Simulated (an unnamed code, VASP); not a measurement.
**One calculation of TePb, two programs**

The input POSCAR:

```
TePb
1.0
    0.0000000000      3.6673972383      3.6673972383
    3.6673972383      0.0000000000      3.6673972383
    3.6673972383      3.6673972383      0.0000000000
Pb Te
1 1
Direct
    0.0000000000      0.0000000000      0.0000000000
    0.2500000000      0.2500000000      0.2500000000
```

The input INCAR.step1:

```
PREC     = Accurate       # precision mode
ENCUT    = 520            # plane-wave cutoff, eV
ISMEAR   = -1             # smearing method
SIGMA    = 0.05           # smearing width, eV
LREAL    = False          # projectors in reciprocal space
LASPH    = True           # aspherical terms in the spheres
NELM     = 80             # most SCF steps
NBANDS   = 17             # bands
GGA      = PE             # functional
ALGO     = Normal         # electronic algorithm
EDIFF    = 1E-4           # SCF threshold, eV
LWAVE    = True           # write WAVECAR
LCHARG   = False          # write CHGCAR
```

INCAR.step2

```
PREC     = Accurate       # precision mode
ENCUT    = 520            # plane-wave cutoff, eV
EDIFF    = 1E-8           # SCF threshold, eV
ISMEAR   = -1             # smearing method
SIGMA    = 0.05           # smearing width, eV
LREAL    = False          # projectors in reciprocal space
LASPH    = True           # aspherical terms in the spheres
NELM     = 80             # most SCF steps
ALGO     = Normal         # electronic algorithm
ISIF     = 2              # what is computed and relaxed
LWAVE    = False          # write WAVECAR
LCHARG   = False          # write CHGCAR
METAGGA  = R2SCAN         # meta-GGA
LMIXTAU  = True         
LEFG     = True         
NBANDS   = 17             # bands
ISTART   = 1
```

File KPOINTS:

```
Automatic mesh
0
Gamma
  10 10 10
```

Input for the unnamed code:

```yaml
crystal:
  lattice:
    - [0.0, 3.6673972383, 3.6673972383]
    - [3.6673972383, 0.0, 3.6673972383]
    - [3.6673972383, 3.6673972383, 0.0]
  atoms:
    - { symbol: Pb, position: [0.0, 0.0, 0.0] }
    - { symbol: Te, position: [0.25, 0.25, 0.25] }
kpoints:
  mp_grid: { grid: [10, 10, 10] }
  band_path:
    path:
      - [0.0, 0.0, 0.0]
      - [-0.5, -0.5, 0.0]
      - [-0.375, -0.375, 0.25]
      - [-0.375, 0.0, 0.375]
      - [0.0, 0.0, 0.0]
      - [0.0, 0.0, 0.5]
      - [-0.5, -0.25, 0.25]
      - [-0.5, -0.5, 0.0]
    npoints: 5
scf:
  occupations: { method: fermi_dirac, width: 0.05 }
hamiltonian:
  xc: r2scan
  pseudopotentials: { kind: paw }
output:
  forces: true
  stress: true
  eigenvalues: true
  efg: { contact_densities: true }
```

Alike in both runs: task electric field gradients; functional r2SCAN; k mesh 10 × 10 × 10; occupations fermi-dirac, width 0.05 eV; no spin polarisation.

|  | VASP | unnamed code |
| --- | --- | --- |
| version | VASP 6.6.1 | unnamed code |
| potentials or method | VASP PAW PBE potentials, release 64 (Pb_d, Te) | PAW with the unnamed code's default frozen-core files, scalar-relativistic |
| plane-wave cutoff (eV) | 520 | 500 |
| valence electrons in the cell | 20 | 30 |

```csv
,VASP,unnamed code,unnamed code less VASP
pressure (GPa),-0.5,-0.5,+0.01
```

VASP's potentials were made for PBE, not for r2SCAN. The functional is the same, so the differences come from potentials, cutoffs and numerics. VASP's potentials hold 20 valence electrons a cell and the unnamed code's 30, so a difference there can come from the potentials and not from the codes.

Spin-orbit coupling is off throughout.
